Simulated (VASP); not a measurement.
# MnCrSe3 (Pm-3m) in VASP: single point with PBE

Aim: the single point of MnCrSe3 with PBE.

Program: VASP 6.6.1. These are calculated values, not measurements. Logs are shortened: lines on timing, memory, paths and dates and some standing lists are left out, and cuts for length are marked.

### Step 1. The cell of the first run

The structure is cubic, space group Pm-3m (No. 221). Conventional cell: a = 4.845 Å, b = 4.845 Å, c = 4.845 Å, α = 90.00°, β = 90.00°, γ = 90.00°. Mn (site symmetry m-3m) has 12 Se at 3.43 Å and 8 Cr at 4.20 Å within 4.5 Å. Within 3.2 Å of Cr (site symmetry m-3m) lie 6 Se at 2.42 Å. Se (site symmetry 4/mmm) has 2 Cr at 2.42 Å within 3.2 Å.

The cell was built from a structure type or drawn by symmetry, and may not be a known phase.

### Step 2. Single point, PBE, collinear spin, ferromagnetic start

File INCAR:

```
SYSTEM = MnCrSe3
PREC     = Accurate       ! precision mode
ENCUT    = 520            ! plane-wave cutoff, eV
EDIFF    = 1E-7           ! SCF threshold, eV
ISMEAR   = 0              ! smearing method
SIGMA    = 0.1            ! smearing width, eV
LREAL    = .False.        ! projectors in reciprocal space
LASPH    = .True.         ! aspherical terms in the spheres
NELM     = 150            ! most SCF steps
ALGO     = Normal         ! electronic algorithm
ISIF     = 2              ! what is computed and relaxed
LWAVE    = .False.        ! write WAVECAR
LCHARG   = .False.        ! write CHGCAR
ISPIN    = 2              ! spin polarisation
MAGMOM   = -5.28 -2.75 0 0 0 ! initial moments
LORBIT   = 11             ! projections on sites
LMAXMIX  = 4              ! l up to which the mixer works
GGA      = PE             ! functional
NBANDS   = 34             ! bands
```

File KPOINTS:

```
regular mesh
0
Gamma
  8 8 8
  0 0 0
```

File POSCAR:

```
MnCrSe3
1.0
    4.8447156025      0.0000000000      0.0000000000
    0.0000000000      4.8447156025      0.0000000000
    0.0000000000      0.0000000000      4.8447156025
Mn Cr Se
1 1 3
Direct
    0.5000000000      0.5000000000      0.5000000000
    0.0000000000      0.0000000000      0.0000000000
    0.5000000000      0.0000000000      0.0000000000
    0.0000000000      0.5000000000      0.0000000000
    0.0000000000      0.0000000000      0.5000000000
```

Potentials or basis: VASP PAW PBE potentials, release 64 (Mn_pv, Cr_pv, Se).

Started as:

```console
$ cat potpaw_PBE.64/Mn_pv/POTCAR potpaw_PBE.64/Cr_pv/POTCAR potpaw_PBE.64/Se/POTCAR > POTCAR
$ mpirun -np 1 vasp_std > vasp.out
```

OUTCAR:

```text
SYSTEM = MnCrSe3
   PREC = Accurate
   ENCUT = 520
   EDIFF = 1E-7
   ISMEAR = 0
   LREAL = .False.
   LASPH = .True.
   NELM = 150
   ISIF = 2
   ISPIN = 2
   LORBIT = 11
   GGA = PE

 ion  position               nearest neighbor table
   1  0.500  0.500  0.500-
   2  0.000  0.000  0.000-   3 2.42   4 2.42   5 2.42   5 2.42   4 2.42   3 2.42
   3  0.500  0.000  0.000-   2 2.42   2 2.42
   4  0.000  0.500  0.000-   2 2.42   2 2.42
   5  0.000  0.000  0.500-   2 2.42   2 2.42

  LATTYP: Found a simple cubic cell.
 ALAT       =     4.8447156025

  Lattice vectors:

 A1 = (   4.8447156025,   0.0000000000,   0.0000000000)
 A2 = (   0.0000000000,   4.8447156025,   0.0000000000)
 A3 = (   0.0000000000,   0.0000000000,   4.8447156025)

Analysis of symmetry for initial positions (statically):
=====================================================================
 Subroutine PRICEL returns:
 Original cell was already a primitive cell.

 Routine SETGRP: Setting up the symmetry group for a
 simple cubic supercell.

 Subroutine GETGRP returns: Found 48 space group operations
 (whereof 48 operations were pure point group operations)
 out of a pool of 48 trial point group operations.

The static configuration has the point symmetry O_h .

Analysis of symmetry for dynamics (positions and initial velocities):
=====================================================================
 Subroutine PRICEL returns:
 Original cell was already a primitive cell.

 Routine SETGRP: Setting up the symmetry group for a
 simple cubic supercell.

 Subroutine GETGRP returns: Found 48 space group operations
 (whereof 48 operations were pure point group operations)
 out of a pool of 48 trial point group operations.

The dynamic configuration has the point symmetry O_h .

Analysis of structural, dynamic, and magnetic symmetry:
=====================================================================
 Subroutine PRICEL returns:
 Original cell was already a primitive cell.

 Routine SETGRP: Setting up the symmetry group for a
 simple cubic supercell.

 Subroutine GETGRP returns: Found 48 space group operations
 (whereof 48 operations were pure point group operations)
 out of a pool of 48 trial point group operations.

The overall configuration has the point symmetry O_h .

 Subroutine INISYM returns: Found 48 space group operations
 (whereof 48 operations are pure point group operations),
 and found     1 'primitive' translations

----------------------------------------------------------------------------------------
[... 131 lines left out ...]
 Gauss-broadening in eV      SIGMA  =   0.10
  energy-cutoff  :      520.00
  volume of cell :      113.71
 maximum number of plane-waves:      3112
   NGX = 19   NGY = 19   NGZ = 19

 number of electron      43.0000026 magnetization      -7.5173637

 Free energy of the ion-electron system (eV)
  ---------------------------------------------------
  ext. energy  EPLUGINS =         0.00000000
  ---------------------------------------------------
  free energy    TOTEN  =       -27.59298168 eV

  energy without entropy =      -27.56019750  energy(sigma->0) =      -27.57658959

 E-fermi :   4.1760     XC(G=0):  -9.7720

 val. band max:        4.1650217124   @ k =   0.2500   0.2500   0.0000
 cond. band min:       4.1761170267   @ k =   0.5000   0.3750   0.1250
 fundamental gap:      0.0110953143
 Fermi energy:         4.1759639543

 spin component 1

 k-point     1 :       0.0000    0.0000    0.0000
  band No.  band energies     occupation
      1     -42.4156      1.00000
      2     -42.4156      1.00000
      3     -42.4156      1.00000
      4     -37.3576      1.00000
      5     -37.3576      1.00000
      6     -37.3576      1.00000
[... 853 lines left out ...]
     32      10.6472      0.00000
     33      11.9867      0.00000

 [... further k-points ...]

 spin component 2

 k-point     1 :       0.0000    0.0000    0.0000
  band No.  band energies     occupation
      1     -47.1899      1.00000
      2     -47.1899      1.00000
      3     -47.1899      1.00000
      4     -40.0511      1.00000
      5     -40.0511      1.00000
      6     -40.0511      1.00000
[... 853 lines left out ...]
     32       9.6707      0.00000
     33      10.0830      0.00000

 [... further k-points ...]

 [bands above 33 left out]

------------------------ aborting loop because EDIFF is reached ----------------------------------------

  FORCE on cell =-STRESS in cart. coord.  units (eV):
  Direction    XX          YY          ZZ          XY          YZ          ZX
  --------------------------------------------------------------------------------------
  -------------------------------------------------------------------------------------
  Total        0.0342324      0.0342324      0.0342324     -0.0000000      0.0000000     -0.0000000
  in kB        0.4823280      0.4823280      0.4823280     -0.0000000      0.0000000     -0.0000000
  external PRESSURE =       0.4823280 kB  Pullay stress =       0.0000000 kB

 VOLUME and BASIS-vectors are now :
 -----------------------------------------------------------------------------
  energy-cutoff  :      520.00
  volume of cell :      113.71
      direct lattice vectors                 reciprocal lattice vectors
     4.844715602  0.000000000  0.000000000     0.206410465  0.000000000  0.000000000
     0.000000000  4.844715602  0.000000000     0.000000000  0.206410465  0.000000000
     0.000000000  0.000000000  4.844715602     0.000000000  0.000000000  0.206410465

 POSITION                                       TOTAL-FORCE (eV/Angst)
 -----------------------------------------------------------------------------------
      2.42236      2.42236      2.42236         0.000000      0.000000      0.000000
      0.00000      0.00000      0.00000         0.000000      0.000000      0.000000
      2.42236      0.00000      0.00000         0.000000      0.000000      0.000000
      0.00000      2.42236      0.00000         0.000000      0.000000      0.000000
      0.00000      0.00000      2.42236         0.000000      0.000000      0.000000
 -----------------------------------------------------------------------------------
    total drift:                                0.000000      0.000000      0.000000

  FREE ENERGIE OF THE ION-ELECTRON SYSTEM (eV)
  ---------------------------------------------------
  free  energy   TOTEN  =       -27.5929816775 eV

  energy  without entropy=      -27.5601975013  energy(sigma->0) =      -27.57658959

 total charge

# of ion       s       p       d       tot
------------------------------------------
    1        0.194   6.042   4.865  11.102
    2        0.278   6.284   4.208  10.770
    3        1.479   2.309   0.031   3.820
    4        1.479   2.309   0.031   3.820
    5        1.479   2.309   0.031   3.820
--------------------------------------------------
tot          4.908  19.254   9.168  33.330

 magnetization (x)

# of ion       s       p       d       tot
------------------------------------------
    1       -0.111  -0.022  -4.389  -4.522
    2       -0.020  -0.015  -2.612  -2.646
    3       -0.003   0.086  -0.009   0.074
    4       -0.003   0.086  -0.009   0.074
    5       -0.003   0.086  -0.009   0.074
--------------------------------------------------
tot         -0.139   0.222  -7.027  -6.945
```

stdout:

```text
POSCAR found type information on POSCAR MnCrSe
 POSCAR found :  3 types and       5 ions
 scaLAPACK will be used
 LDA part: xc-table for (Slater+PW92), standard interpolation
 POSCAR, INCAR and KPOINTS ok, starting setup
 FFT: planning ... GRIDC
 FFT: planning ... GRID_SOFT
 FFT: planning ... GRID
 WAVECAR not read
 entering main loop
```

Run time: 2.3 min. Hardware: 1 thread of Intel Xeon 6975P-C (Granite Rapids), shared host; peak memory 0.37 GiB.

Results:

- Free energy: -27.5930 eV
- Pressure: 0.0 GPa
- Net moment: -7.52 μB per cell
- Site moments: Mn -4.52; Cr -2.65; Se +0.07 μB
- Valence electrons inside the program's atomic spheres: Mn 11.10; Cr 10.77; Se 3.82

Levels at points of the mesh, in eV from the Fermi level:
Spin up:
| k point | band 16 | band 17 | band 18 | band 19 | band 20 | band 21 |
| --- | --- | --- | --- | --- | --- | --- |
| (0.00, 0.00, 0.00) | -0.24 | -0.24 | -0.24 | 0.27 | 0.27 | 0.27 |
| (0.50, 0.00, 0.00) | -2.00 | -0.66 | -0.66 | 0.62 | 0.63 | 0.75 |
| (0.50, 0.50, 0.00) | -2.31 | -2.31 | 0.17 | 0.70 | 0.73 | 0.97 |
| (0.50, 0.50, 0.50) | 0.24 | 0.61 | 0.61 | 0.61 | 0.71 | 0.71 |
Spin down:
```csv
k point,band 21,band 22,band 23,band 24,band 25,band 26,band 27,band 28,band 29,band 30
"(0.00, 0.00, 0.00)",-1.13,-0.99,-0.99,-0.99,-0.45,-0.45,-0.25,-0.25,-0.25,4.44
"(0.50, 0.00, 0.00)",-1.79,-1.26,-0.44,-0.25,-0.25,-0.07,-0.07,0.86,1.96,2.99
"(0.50, 0.50, 0.00)",-2.37,-2.37,-0.94,0.09,0.19,0.19,0.72,1.78,3.29,4.06
"(0.50, 0.50, 0.50)",-1.27,-0.52,-0.52,-0.52,0.68,0.68,0.68,4.13,4.13,5.91
```

Caveat: semilocal functionals often make such compounds metallic where correlation or magnetic order opens a gap, which also shifts bond lengths; only a ferromagnetic start was run, and an antiferromagnetic order may lie lower in energy. With open d or f shells a metallic result of PBE can be an artefact of self-interaction; +U or a hybrid may open a gap.
